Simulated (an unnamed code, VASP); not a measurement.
## Two plane-wave programs on Si

INCAR

```
PREC = Accurate
ENCUT = 520
EDIFF = 1E-6
ISMEAR = -1
SIGMA = 0.1
LREAL = False
LASPH = True
NELM = 80
ALGO = Normal
ISIF = 2
LWAVE = False
LCHARG = True
GGA = CA
LELF = True
LVHAR = True
NBANDS = 13
```

KPOINTS

```
regular mesh
0
Gamma
  11 11 16
```

POSCAR

```
Si
1.0
    4.4180367493      0.0000000000      0.0000000000
   -2.2090183747      3.8261320597      0.0000000000
    0.0000000000      0.0000000000      2.5339047928
Si
3
Direct
    1.0000000000      0.0000000000      0.0000000000
    0.3333333333      0.6666666667      0.5000000000
    0.6666666667      0.3333333333      0.5000000000
```

Input for the unnamed code:

```yaml
crystal:
  lattice:
    - [4.4180367493, 0.0, 0.0]
    - [-2.2090183747, 3.8261320597, 0.0]
    - [0.0, 0.0, 2.5339047928]
  atoms:
    - { symbol: Si, position: [1.0, 0.0, 0.0] }
    - { symbol: Si, position: [0.3333333333, 0.6666666667, 0.5] }
    - { symbol: Si, position: [0.6666666667, 0.3333333333, 0.5] }
hamiltonian:
  xc: lda
  pseudopotentials:
    kind: paw
    paw:
      Si: "pseudopotentials/Si.paw"
basis:
  ecutwfc: 420
  fft_grid_basis: typed
kpoints:
  mp_grid: { grid: [11, 11, 16], shift: [0, 0, 0] }
magnetization:
  spin_polarized: false
scf:
  occupations: { method: fermi_dirac, width: 0.1 }
output:
  stress: true
  write_density: true
  write_potential: true
  elf: true
  volumetric_format: npy
```

Alike in both runs: task single point; functional LDA; k mesh 11 × 11 × 16; occupations fermi-dirac, width 0.1 eV; no spin polarisation.

|  | VASP | unnamed code |
| --- | --- | --- |
| version | VASP 6.6.1 | unnamed code |
| potentials or method | VASP PAW LDA potentials, release 64 (Si), cutoff 520 eV | plane waves (420 eV) with PAW, scalar-relativistic |
| valence electrons in the cell | 12 | 12 |

The unnamed code gave:

- pressure (GPa): 0.0
- traceless stress, the component that is largest in VASP (GPa): -0.35

Problem. Estimate VASP's values.

Solution. Pressure (GPa): 0.1; traceless stress, the component that is largest in VASP (GPa): -0.34.

LDA's correlation is that of Perdew and Zunger in VASP and of Perdew and Wang (1992) in the unnamed code.
